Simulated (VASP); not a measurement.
# Ge (P1) in VASP: further runs

Ge is run at these levels: PBE+D3(BJ); tasks: single point.

All numbers are computed with VASP 6.6.1; they aren't measurements. Logs are shortened: lines on timing, memory, paths and dates and some standing lists are left out, and cuts for length are marked.

## 1. The cell of the first run

The typed cell holds 16 atoms: a = 8.305 Å, b = 8.305 Å, c = 8.305 Å, α = 60.00°, β = 60.00°, γ = 60.00°.

## 2. Single point, PBE+D3(BJ)

The input, INCAR:

```
PREC     = Accurate       # precision mode
ENCUT    = 520            # plane-wave cutoff, eV
EDIFF    = 1E-7           # SCF threshold, eV
ISMEAR   = -1             # smearing method
SIGMA    = 0.36           # smearing width, eV
LREAL    = Auto         
LASPH    = True           # aspherical terms in the spheres
NELM     = 60             # most SCF steps
ALGO     = Normal         # electronic algorithm
ISIF     = 2              # what is computed and relaxed
LWAVE    = False          # write WAVECAR
LCHARG   = False          # write CHGCAR
GGA      = PE             # functional
IVDW     = 12             # dispersion correction
NBANDS   = 126            # bands
```

The input, KPOINTS:

```
regular mesh
0
Gamma
  2 2 2
```

The input, POSCAR:

```
Ge
1.0
    0.0000000000      5.8723040000      5.8723040000
    5.8723040000      0.0000000000      5.8723040000
    5.8723040000      5.8723040000      0.0000000000
Ge
16
Direct
   -0.0376342914     -0.0516322043     -0.0413296042
    0.1379271237      0.0871123157      0.1308770799
    0.0479879788     -0.0865248121      0.5022219558
    0.1258364690      0.1590602258      0.5282338925
    0.0015666764      0.4594619080      0.1077941469
    0.1849444443      0.6367262322      0.0688230718
    0.0713774355      0.5416187582      0.4542935788
    0.2132212501      0.6001392298      0.6969666421
    0.4488527842      0.0110689092     -0.1017999068
    0.6150396846      0.2176999011     -0.0814671720
    0.5086419232     -0.0029460328      0.3181204515
    0.7568494410      0.0443692970      0.4422540114
    0.5373018836      0.5354797708     -0.0070159855
    0.6300252848      0.6090795027      0.1499411475
    0.5166541106      0.4016055708      0.5349092962
    0.5886360788      0.6654202507      0.5911563843
```

Potentials or basis: VASP PAW PBE potentials, release 64 (Ge_d).

Run with:

```
$ cat potpaw_PBE.64/Ge_d/POTCAR > POTCAR
$ mpirun -np 1 vasp_std > vasp.out
```

OUTCAR:

```text
PREC = Accurate
   ENCUT = 520
   EDIFF = 1E-7
   ISMEAR = -1
   LREAL = Auto
   LASPH = True
   NELM = 60
   ISIF = 2
   GGA = PE
   IVDW = 12
 IVDW          = 12

 ion  position               nearest neighbor table
   1  0.962  0.948  0.959-   6 2.34  10 2.68
   2  0.138  0.087  0.131-   9 2.32   3 2.54   5 2.65
   3  0.048  0.913  0.502-  12 2.30   8 2.39   2 2.54   4 2.55
   4  0.126  0.159  0.528-   3 2.55  11 2.74   7 2.75
   5  0.002  0.459  0.108-   6 2.42  14 2.59   2 2.65   8 2.86
   6  0.185  0.637  0.069-   1 2.34   5 2.42  13 2.43   7 2.64
   7  0.071  0.542  0.454-   6 2.64   4 2.75
   8  0.213  0.600  0.697-  15 2.36   3 2.39   5 2.86
   9  0.449  0.011  0.898-   2 2.32  10 2.79
  10  0.615  0.218  0.919-   1 2.68  13 2.70  11 2.79   9 2.79
  11  0.509  0.997  0.318-  16 2.57   4 2.74  10 2.79
  12  0.757  0.044  0.442-   3 2.30  15 2.86
  13  0.537  0.535  0.993-  14 2.22   6 2.43  10 2.70  16 2.81
  14  0.630  0.609  0.150-  13 2.22   5 2.59  15 2.68
  15  0.517  0.402  0.535-   8 2.36  14 2.68  16 2.83  12 2.86
  16  0.589  0.665  0.591-  11 2.57  13 2.81  15 2.83

  LATTYP: Found a face centered cubic cell.
 ALAT       =    11.7446080000

  Lattice vectors:

 A1 = (   0.0000000000,   5.8723040000,   5.8723040000)
 A2 = (   5.8723040000,   0.0000000000,   5.8723040000)
 A3 = (   5.8723040000,   5.8723040000,   0.0000000000)

Analysis of symmetry for initial positions (statically):
=====================================================================
 Subroutine PRICEL returns:
 Original cell was already a primitive cell.

 Routine SETGRP: Setting up the symmetry group for a
 face centered cubic supercell.

 Subroutine GETGRP returns: Found  1 space group operations
 (whereof  1 operations were pure point group operations)
 out of a pool of 48 trial point group operations.

The static configuration has the point symmetry C_1 .

Analysis of symmetry for dynamics (positions and initial velocities):
=====================================================================
 Subroutine PRICEL returns:
 Original cell was already a primitive cell.

 Routine SETGRP: Setting up the symmetry group for a
 face centered cubic supercell.

 Subroutine GETGRP returns: Found  1 space group operations
 (whereof  1 operations were pure point group operations)
 out of a pool of 48 trial point group operations.

The dynamic configuration has the point symmetry C_1 .

 Subroutine INISYM returns: Found  1 space group operations
 (whereof  1 operations are pure point group operations),
 and found     1 'primitive' translations

----------------------------------------------------------------------------------------

                                     Primitive cell

  volume of cell :     405.0005

  direct lattice vectors                    reciprocal lattice vectors
     0.000000000  5.872304000  5.872304000    -0.085145456  0.085145456  0.085145456
     5.872304000  0.000000000  5.872304000     0.085145456 -0.085145456  0.085145456
     5.872304000  5.872304000  0.000000000     0.085145456  0.085145456 -0.085145456

  length of vectors
     8.304691959  8.304691959  8.304691959     0.147476255  0.147476255  0.147476255

  position of ions in fractional coordinates (direct lattice)
     0.962365709  0.948367796  0.958670396
     0.137927124  0.087112316  0.130877080
     0.047987979  0.913475188  0.502221956
     0.125836469  0.159060226  0.528233892
     0.001566676  0.459461908  0.107794147
     0.184944444  0.636726232  0.068823072
[... 8 lines left out ...]
     0.516654111  0.401605571  0.534909296
     0.588636079  0.665420251  0.591156384

  ion indices of the primitive-cell ions
   primitive index   ion index
                 1           1
                 2           2
                 3           3
                 4           4
                 5           5
                 6           6
[... 8 lines left out ...]
                15          15
                16          16

----------------------------------------------------------------------------------------

 KPOINTS: regular mesh

Automatic generation of k-mesh.
 Grid dimensions read from file:
 generate k-points for:    2    2    2

 Generating k-lattice:

  Cartesian coordinates                     Fractional coordinates (reciprocal lattice)
    -0.042572728  0.042572728  0.042572728     0.500000000  0.000000000  0.000000000
     0.042572728 -0.042572728  0.042572728     0.000000000  0.500000000  0.000000000
     0.042572728  0.042572728 -0.042572728     0.000000000  0.000000000  0.500000000

  Length of vectors
     0.073738128  0.073738128  0.073738128

  Shift w.r.t. Gamma in fractional coordinates (k-lattice)
     0.000000000  0.000000000  0.000000000

 Subroutine IBZKPT returns following result:
 ===========================================

 Found      8 irreducible k-points:

 Following reciprocal coordinates:
            Coordinates               Weight
[... 70 lines left out ...]
  free energy    TOTEN  =       -64.93795154 eV

  energy without entropy =      -61.15457561  energy(sigma->0) =      -63.04626357

 E-fermi :   3.7962     XC(G=0):  -9.5756

 val. band max:        3.7950271213   @ k =   0.5000   0.0000   0.5000
 cond. band min:       3.8072660832   @ k =   0.0000   0.5000   0.0000
 fundamental gap:      0.0122389619
 Fermi energy:         3.7962249924

 k-point     1 :       0.0000    0.0000    0.0000
  band No.  band energies     occupation
      1     -21.0429      2.00000
      2     -21.0156      2.00000
      3     -20.9654      2.00000
      4     -20.9583      2.00000
      5     -20.9146      2.00000
      6     -20.9118      2.00000
[... 116 lines left out ...]
    123       5.6159      0.01268
    124       5.8211      0.00719

 k-point     2 :       0.5000    0.0000    0.0000
  band No.  band energies     occupation
      1     -21.0423      2.00000
      2     -21.0147      2.00000
      3     -20.9641      2.00000
      4     -20.9568      2.00000
      5     -20.9159      2.00000
      6     -20.9133      2.00000
[... 116 lines left out ...]
    123       6.5299      0.00101
    124       6.6227      0.00078

 k-point     3 :       0.0000    0.5000    0.0000
  band No.  band energies     occupation
      1     -21.0428      2.00000
      2     -21.0146      2.00000
      3     -20.9634      2.00000
      4     -20.9602      2.00000
      5     -20.9157      2.00000
      6     -20.9136      2.00000
[... 116 lines left out ...]
    123       6.2837      0.00199
    124       6.6733      0.00068

 k-point     4 :       0.0000    0.0000    0.5000
  band No.  band energies     occupation
      1     -21.0429      2.00000
      2     -21.0156      2.00000
      3     -20.9661      2.00000
      4     -20.9585      2.00000
      5     -20.9153      2.00000
      6     -20.9105      2.00000
[... 116 lines left out ...]
    123       6.5271      0.00101
    124       6.6398      0.00074

 k-point     5 :       0.5000    0.5000    0.5000
  band No.  band energies     occupation
      1     -21.0425      2.00000
      2     -21.0159      2.00000
      3     -20.9656      2.00000
      4     -20.9553      2.00000
      5     -20.9157      2.00000
      6     -20.9107      2.00000
[... 116 lines left out ...]
    123       6.6340      0.00075
    124       6.6838      0.00066

 k-point     6 :       0.5000    0.5000    0.0000
  band No.  band energies     occupation
      1     -21.0425      2.00000
      2     -21.0159      2.00000
      3     -20.9663      2.00000
      4     -20.9553      2.00000
      5     -20.9150      2.00000
      6     -20.9116      2.00000
[... 116 lines left out ...]
    123       6.7490      0.00055
    124       6.8729      0.00039

 k-point     7 :       0.0000    0.5000    0.5000
  band No.  band energies     occupation
      1     -21.0428      2.00000
      2     -21.0145      2.00000
      3     -20.9639      2.00000
      4     -20.9603      2.00000
      5     -20.9151      2.00000
      6     -20.9133      2.00000
[... 116 lines left out ...]
    123       6.6617      0.00070
    124       6.9220      0.00034

 k-point     8 :       0.5000    0.0000    0.5000
  band No.  band energies     occupation
      1     -21.0423      2.00000
      2     -21.0148      2.00000
      3     -20.9636      2.00000
      4     -20.9570      2.00000
      5     -20.9170      2.00000
      6     -20.9136      2.00000
[... 116 lines left out ...]
    123       6.6087      0.00081
    124       6.8588      0.00040
 [bands above 124 left out]

------------------------ aborting loop because EDIFF is reached ----------------------------------------

 Edisp (eV)   -4.94499

 E8    (eV) :    -2.2015

  FORCE on cell =-STRESS in cart. coord.  units (eV):
  Direction    XX          YY          ZZ          XY          YZ          ZX
  --------------------------------------------------------------------------------------
  -------------------------------------------------------------------------------------
  Total       2.78033     3.49806    -0.03343    -2.42497     2.26147     0.21649
  in kB      10.99897    13.83828    -0.13226    -9.59316     8.94634     0.85644
  external pressure =        8.23 kB  Pullay stress =        0.00 kB

 VOLUME and BASIS-vectors are now :
 -----------------------------------------------------------------------------
  energy-cutoff  :      520.00
  volume of cell :      405.00
      direct lattice vectors                 reciprocal lattice vectors
     0.000000000  5.872304000  5.872304000    -0.085145456  0.085145456  0.085145456
     5.872304000  0.000000000  5.872304000     0.085145456 -0.085145456  0.085145456
     5.872304000  5.872304000  0.000000000     0.085145456  0.085145456 -0.085145456

 POSITION                                       TOTAL-FORCE (eV/Angst)
 -----------------------------------------------------------------------------------
     11.19871     11.28091     11.22041         0.809432     -1.082717      1.107542
      1.28010      1.57850      1.32150         0.998900     -0.642202     -0.809253
      8.31340      3.23100      5.64600         0.230425      0.730009      0.806816
      4.03600      3.84090      1.67300         0.068944      0.311397      0.180567
      3.33110      0.64220      2.70730        -0.735711     -0.267384     -0.694691
      4.14320      1.49020      4.82510         0.241513      1.128136     -0.054245
[... 8 lines left out ...]
      5.49950      6.17510      5.39230        -1.272692      0.544713      0.547921
      7.37900      6.92810      7.36420        -0.137175      0.340697      0.302917
 -----------------------------------------------------------------------------------
    total drift:                               -0.000418      0.000336      0.001839

  FREE ENERGIE OF THE ION-ELECTRON SYSTEM (eV)
  ---------------------------------------------------
  free  energy   TOTEN  =       -69.8829457529 eV

  energy  without entropy=      -66.0995698236  energy(sigma->0) =      -67.99125779
```

Run time: 16 min. Hardware: 1 thread of Intel Xeon Platinum 8488C (Sapphire Rapids), shared host; peak memory 0.66 GiB.

What came out:

```
Free energy                : -69.8829 eV
Pressure                   : 0.8 GPa
Largest force              : 3.046 eV/Å
Band gap on the k mesh     : zero (bands 112 and 113 overlap by 0.22 eV)
Dispersion energy per atom : -0.309 eV
```

Forces on the atoms (eV/Å):
```
Ge   0.809 -1.083  1.108
Ge   0.999 -0.642 -0.809
Ge   0.230  0.730  0.807
Ge   0.069  0.311  0.181
Ge  -0.736 -0.267 -0.695
Ge   0.242  1.128 -0.054
Ge   0.018 -0.297 -0.401
Ge   0.902  0.257 -0.992
Ge  -1.435  0.569  0.821
Ge  -0.007  0.353 -0.163
Ge   0.280  0.114  0.040
Ge   0.263 -1.906 -1.211
Ge  -2.282 -1.786 -0.938
Ge   2.058  1.634  1.456
Ge  -1.273  0.545  0.548
Ge  -0.137  0.341  0.303
```

Levels at points of the mesh, in eV from the Fermi level:
```tsv
k point	band 108	band 109	band 110	band 111	band 112	band 113	band 114	band 115	band 116	band 117
(0.00, 0.00, 0.00)	-0.68	-0.62	-0.47	-0.29	-0.24	-0.01	0.13	0.17	0.36	0.50
(0.50, 0.00, 0.00)	-0.99	-0.87	-0.68	-0.47	-0.40	0.19	0.44	0.54	0.76	0.88
(0.00, 0.50, 0.00)	-0.99	-0.80	-0.52	-0.26	-0.07	0.01	0.35	0.53	0.78	1.03
(0.00, 0.00, 0.50)	-1.01	-0.93	-0.78	-0.34	-0.32	-0.09	0.31	0.56	0.82	1.03
(0.50, 0.50, 0.50)	-1.04	-0.77	-0.63	-0.36	-0.16	-0.11	0.22	0.57	0.63	0.94
(0.50, 0.50, 0.00)	-1.19	-0.69	-0.46	-0.33	0.11	0.39	0.65	0.88	1.09	1.32
(0.00, 0.50, 0.50)	-1.04	-0.85	-0.48	-0.11	0.06	0.37	0.43	0.57	1.02	1.10
(0.50, 0.00, 0.50)	-1.02	-0.73	-0.65	-0.24	0.00	0.28	0.39	0.66	0.90	1.28
```

Caveat: the k points lie up to 0.46 Å⁻¹ apart; the atoms stand as in a frame of molecular dynamics; so wide a smearing shifts energies and pressures; semilocal functionals underestimate gaps, and a narrow one can read as zero; forces of over 1 eV/Å act on the atoms, so gaps and moduli don't describe the material at rest.

## 3. Single point, PBE+D3(BJ)

This run uses another cell than the first one, of 25.43 Å³/atom.

The input, INCAR:

```
SYSTEM = Ge
ALGO     = Normal         ! electronic algorithm
EDIFF    = 1E-6           ! SCF threshold, eV
ENCUT    = 520            ! plane-wave cutoff, eV
GGA      = PE             ! functional
ISIF     = 2              ! what is computed and relaxed
ISMEAR   = -1             ! smearing method
IVDW     = 12             ! dispersion correction
LASPH    = .TRUE.         ! aspherical terms in the spheres
LCHARG   = .FALSE.        ! write CHGCAR
LREAL    = Auto         
LWAVE    = .FALSE.        ! write WAVECAR
NBANDS   = 126            ! bands
NELM     = 80             ! most SCF steps
PREC     = Accurate       ! precision mode
SIGMA    = 0.36           ! smearing width, eV
```

The input, KPOINTS:

```
k-points
0
G
  2 2 2
  0 0 0
```

The input, POSCAR:

```
Ge
1.0
    0.0000000000      5.8813280000      5.8813280000
    5.8813280000      0.0000000000      5.8813280000
    5.8813280000      5.8813280000      0.0000000000
Ge
16
Direct
    0.0201910181     -0.0347795600     -0.0686494615
    0.1219197433      0.1089804888      0.1224298322
    0.0614572083     -0.0886109396      0.5272023597
    0.0709278585      0.1685588697      0.5871207999
    0.0048288414      0.4537070539      0.0996543638
    0.1709477859      0.6132288490      0.1158241812
    0.0679013311      0.4942506182      0.4719427313
    0.1945393965      0.5784662920      0.7088280062
    0.4970816115     -0.0071072384     -0.0900986988
    0.6163318897      0.1977019476     -0.0234385839
    0.5146371704      0.0002465430      0.3690578046
    0.7075187781      0.0568324025      0.4845929355
    0.4790839756      0.5505304244     -0.0145970434
    0.5966934679      0.6209566955      0.1672326386
    0.5539310169      0.3898184220      0.5419099224
    0.5717841277      0.6581761806      0.5930208279
```

Potentials or basis: VASP PAW PBE potentials, release 64 (Ge_d).

Run with:

```
$ cat potpaw_PBE.64/Ge_d/POTCAR > POTCAR
$ mpirun -np 1 vasp_std > vasp.out
```

Wall time 13 min (1 thread of Intel Xeon Platinum 8488C (Sapphire Rapids), shared host); peak memory 0.67 GiB.

It converged, with:

```
Free energy                : -70.6226 eV
Pressure                   : 0.4 GPa
Largest force              : 5.218 eV/Å
Band gap on the k mesh     : zero (bands 112 and 113 overlap by 0.14 eV)
Dispersion energy per atom : -0.303 eV
```

Forces on the atoms (eV/Å):
```
Ge   1.404  0.195  0.024
Ge  -0.766  0.262 -0.536
Ge  -0.089 -1.661  0.540
Ge  -0.826  0.388 -0.011
Ge  -0.099 -1.099 -0.417
Ge   2.413 -2.418 -2.746
Ge   1.461  0.094  0.247
Ge  -0.594  0.516 -0.942
Ge   0.195  0.202  0.011
Ge  -0.426  0.502 -0.376
Ge   0.295 -0.682  0.237
Ge   0.359  0.491 -0.042
Ge  -3.120  2.325  3.476
Ge  -0.104  0.125  0.480
Ge  -0.029 -0.147  0.121
Ge  -0.074  0.906 -0.065
```

Stress tensor (GPa, compression positive):
```
-0.03 -1.32  0.34
-1.32 -0.60 -0.18
 0.34 -0.18  1.73
```

Levels at points of the mesh, in eV from the Fermi level:
```tsv
k point	band 109	band 110	band 111	band 112	band 113	band 114	band 115	band 116
(0.00, 0.00, 0.00)	-0.62	-0.47	-0.37	-0.18	0.02	0.08	0.18	0.27
(0.50, 0.00, 0.00)	-1.03	-0.91	-0.50	-0.23	-0.12	-0.01	0.32	0.57
(0.00, 0.50, 0.00)	-0.77	-0.54	-0.11	0.02	0.35	0.50	0.59	0.81
(0.00, 0.00, 0.50)	-0.80	-0.49	-0.29	-0.17	-0.07	0.23	0.53	0.67
(0.50, 0.50, 0.50)	-0.83	-0.73	-0.32	-0.09	0.04	0.20	0.25	0.88
(0.50, 0.50, 0.00)	-0.88	-0.67	-0.23	0.00	0.49	0.85	1.00	1.20
(0.00, 0.50, 0.50)	-0.82	-0.57	-0.52	-0.02	0.36	0.73	0.97	1.12
(0.50, 0.00, 0.50)	-0.86	-0.77	-0.41	-0.08	0.40	0.71	1.18	1.29
```

Caveat: the k points lie up to 0.46 Å⁻¹ apart; the atoms stand as in a frame of molecular dynamics; so wide a smearing shifts energies and pressures; semilocal functionals underestimate gaps, and a narrow one can read as zero; forces of over 1 eV/Å act on the atoms, so gaps and moduli don't describe the material at rest.

The gap in the log of VASP goes by the Fermi energy; the results here count the filled bands.